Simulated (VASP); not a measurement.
# Pt: relaxation of cell and atoms with PBEsol

Crystal: Pt.

```xyz
1
Lattice="0.0000 1.9609 1.9609 1.9609 0.0000 1.9609 1.9609 1.9609 0.0000" Properties=species:S:1:pos:R:3 pbc="T T T"
Pt    0.0000    0.0000    0.0000
```

| Item | Value |
| --- | --- |
| Program | VASP 6.6.1 |
| Task | relaxation of cell and atoms |
| Functional | PBEsol |
| Potentials or basis | VASP PAW PBE potentials, release 64 (Pt) |
| Cutoff | 500 eV |
| k mesh | 6 × 6 × 6, shifted |
| Occupations | methfessel-paxton, width 0.15 eV |
| Spin | no spin polarisation |
| Target pressure | 2 GPa |
| Dipole correction | no |
| Further INCAR settings | ALGO = Normal; EDIFF = 1e-07; ISYM = 0; IBRION = 2; EDIFFG = -0.01; NSW = 80; ISIF = 3 |

| Property | Result |
| --- | --- |
| Relaxed volume | 14.90 Å³/atom |
| Relaxed cell | a = 2.762 Å, b = 2.762 Å, c = 2.762 Å, α = 60.00°, β = 60.00°, γ = 60.00° |
| Space group after relaxing (to 0.1 Å) | Fm-3m (No. 225) |
| Energy change on relaxing (the run minimises the enthalpy) | +0.2 meV/atom |
| Ionic steps | 3 |
| Pressure after relaxing | 2.0 GPa |
| Band gap on the k mesh | zero (bands 5 and 6 overlap by 2.09 eV) |

Step by step:
```
step  energy change (eV)  largest force (eV/Å)  pressure (GPa)  volume (Å³)
   1              0.0000                0.0000           -1.48        15.08
   2              0.0255                0.0000           13.89        14.38
   3              0.0002                0.0000            1.95        14.90
```

Final structure:
```
CELL_PARAMETERS angstrom
0.00000 1.95322 1.95322
1.95322 0.00000 1.95322
1.95322 1.95322 0.00000
ATOMIC_POSITIONS crystal
Pt 0.00000 0.00000 0.00000
```

Levels at points of the mesh, in eV from the Fermi level:
```tsv
k point	band 2	band 3	band 4	band 5	band 6	band 7	band 8	band 9
(0.08, 0.08, 0.08)	-4.01	-3.77	-3.77	-1.72	-1.72	15.02	18.27	20.04
```

It used 63 s of CPU time on 1 thread of Intel(R) Xeon(R) Processor (Emerald Rapids) (shared host).

Caveat: the k points lie up to 0.46 Å⁻¹ apart in the final cell, too coarse for converged energies and pressures of a metal; the cell is relaxed towards a set pressure, so the run minimises the enthalpy, not the energy; the PAW data sets were made with another functional, which shifts forces and pressure a little; spin-orbit coupling is left out, which moves the levels of the heavy elements.
